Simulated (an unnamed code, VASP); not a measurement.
**WS2 in VASP and in the unnamed code**

The input POSCAR:

```
WS2
1.0
    3.2277283057      0.0000000000      0.0000000000
   -1.6138641529      2.7952947092      0.0000000000
    0.0000000000      0.0000000000      5.9997154950
W S
1 2
Direct
    0.0000000000      0.0000000000      0.0000000000
    0.3333333333      0.6666666667      0.2565730051
    0.6666666667      0.3333333333      0.7434269949
```

The input INCAR.step1:

```
  ALGO = Normal
  EDIFF = 1E-4
  ENCUT = 520
  GGA = PE
  ISMEAR = -1
  LASPH = True
  LCHARG = False
  LREAL = False
  LWAVE = True
  NBANDS = 20
  NELM = 60
  PREC = Accurate
  SIGMA = 0.03
```

File INCAR.step2:

```
  ALGO = Normal
  BPARAM = 11.95
  CPARAM = 0.0093
  EDIFF = 1E-6
  ENCUT = 520
  ISIF = 2
  ISMEAR = -1
  ISTART = 1
  IVDW_NL = 2
  LASPH = True
  LCHARG = True
  LELF = True
  LMIXTAU = True
  LREAL = False
  LUSE_VDW = True
  LVHAR = True
  LWAVE = False
  METAGGA = R2SCAN
  NBANDS = 20
  NELM = 60
  PREC = Accurate
  SIGMA = 0.03
```

Contents of KPOINTS:

```
k-points
0
Gamma
  12 12 6
```

Input for the unnamed code:

```yaml
crystal:
  lattice:
    - [3.2277283057, 0.0, 0.0]
    - [-1.6138641529, 2.7952947092, 0.0]
    - [0.0, 0.0, 5.999715495]
  atoms:
    - { symbol: W, position: [0.0, 0.0, 0.0] }
    - { symbol: S, position: [0.3333333333, 0.6666666667, 0.2565730051] }
    - { symbol: S, position: [0.6666666667, 0.3333333333, 0.7434269949] }
kpoints:
  mp_grid: { grid: [12, 12, 6] }
  band_path:
    path:
      - [0.0, 0.0, 0.0]
      - [0.5, 0.0, 0.0]
      - [0.3333333333, 0.3333333333, 0.0]
      - [0.0, 0.0, 0.5]
      - [0.5, 0.0, 0.5]
      - [0.3333333333, 0.3333333333, 0.5]
    npoints: 1
hamiltonian:
  xc: r2scan
  dispersion: rvv10
scf:
  occupations: { method: fermi_dirac, width: 0.03 }
  n_extra_bands: 4
output:
  forces: true
  stress: true
  eigenvalues: true
```

Alike in both runs: task single point; functional r2SCAN; dispersion rVV10; k mesh 12 × 12 × 6; occupations fermi-dirac, width 0.03 eV; no spin polarisation.

```csv
,VASP,unnamed code
version,VASP 6.6.1,unnamed code
potentials or method,"VASP PAW PBE potentials, release 64 (W_sv, S)","plane waves, PAW"
plane-wave cutoff (eV),520,500
valence electrons in the cell,26,26
```

The unnamed code gave:

```
pressure (GPa)                                                : 0.0
traceless stress, the component that is largest in VASP (GPa) : 0.09
rms of the force components (eV/Å)                            : 0.002
```

Question: What did VASP give for the same quantities?

Answer: Pressure (GPa): 0.3; traceless stress, the component that is largest in VASP (GPa): 0.02; rms of the force components (eV/Å): 0.015.

VASP's potentials were made for PBE, not for r2SCAN. Atom by atom the forces differ by 0.013 eV/Å (rms over components).

Neither program's run includes spin-orbit coupling.

Cost of the runs:

|  | VASP | unnamed code |
| --- | --- | --- |
| wall time | not given | 7.9 s |
| run on | 1 core | 2 threads |
| processor | Intel Xeon Platinum 8488C (Sapphire Rapids) | Arm Neoverse V2 |
| launch command | `mpirun -np 1 vasp_std > vasp.out` | `dft run input.yaml --threads 2 --pin off --max-ram 2211MiB --backend cpu --events-out ev --progress --plain --runs-dir out` |

Each time is that of a single run on a host shared with other jobs, which can slow it. A run may also have computed things that aren't shown. The unnamed code was a development build.
